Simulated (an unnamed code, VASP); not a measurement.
## One calculation of Te, two programs

INCAR

```
PREC = Accurate
ENCUT = 520
EDIFF = 1E-7
ISMEAR = -1
SIGMA = 0.05
LREAL = False
LASPH = True
NELM = 80
ALGO = Normal
ISIF = 2
LWAVE = False
LCHARG = False
GGA = CA
NBANDS = 16
```

KPOINTS

```
Automatic mesh
0
Gamma
  7 7 5
```

POSCAR

```
Te
1.0
    3.8455900958     -2.1624295219      0.0000000000
    3.8455900958      2.1624295219      0.0000000000
   -0.0949153283      0.0000000000      6.0156685658
Te
3
Direct
    0.0000000000      0.0000000000      0.0000000000
    0.3094466100      0.3094466100      0.3388094900
    0.6905533900      0.6905533900      0.6611905100
```

The input input.yaml:

```yaml
crystal:
  lattice:
    - [3.8455900958, -2.1624295219, 0.0]
    - [3.8455900958, 2.1624295219, 0.0]
    - [-0.0949153283, 0.0, 6.0156685658]
  atoms:
    - { symbol: Te, position: [0.0, 0.0, 0.0] }
    - { symbol: Te, position: [0.30944661, 0.30944661, 0.33880949] }
    - { symbol: Te, position: [0.69055339, 0.69055339, 0.66119051] }
kpoints:
  mp_grid: { grid: [7, 7, 5] }
scf:
  occupations: { method: fermi_dirac, width: 0.05 }
hamiltonian:
  xc: lda
  pseudopotentials: { kind: all_electron, lapw: { basis_error: 0.002 } }
output:
  forces: true
  stress: true
  eigenvalues: true
```

Change from the starting cell: volume scaled by 1.02.

Alike in both runs: task single point; functional LDA; k mesh 7 × 7 × 5; occupations fermi-dirac, width 0.05 eV; no spin polarisation.

|  | VASP | unnamed code |
| --- | --- | --- |
| version | VASP 6.6.1 | unnamed code |
| potentials or method | VASP PAW LDA potentials, release 64 (Te), cutoff 520 eV | all-electron LAPW, scalar-relativistic |

```csv
,VASP,unnamed code,unnamed code less VASP
pressure (GPa),-3.6,-3.7,-0.04
"traceless stress, the component that is largest in VASP (GPa)",-0.52,-0.54,-0.022
rms of the force components (eV/Å),0.014,0.006,-0.0076
```

LDA's correlation is that of Perdew and Zunger in VASP and of Perdew and Wang (1992) in the unnamed code. Atom by atom the forces differ by 0.008 eV/Å (rms over components). The unnamed code ran all-electron here, and VASP with PAW potentials.

Neither program's run includes spin-orbit coupling.

Run times:

- unnamed code: 15 s of wall time on 2 threads of an Arm Neoverse V2, started by `dft run input.yaml --threads 2 --pin off --max-ram 8192MiB --backend cpu --events-out ev --progress --plain --runs-dir out`.

Each time is that of a single run on a host shared with other jobs, which can slow it. A time includes anything else that the run computed. The unnamed code was a development build.
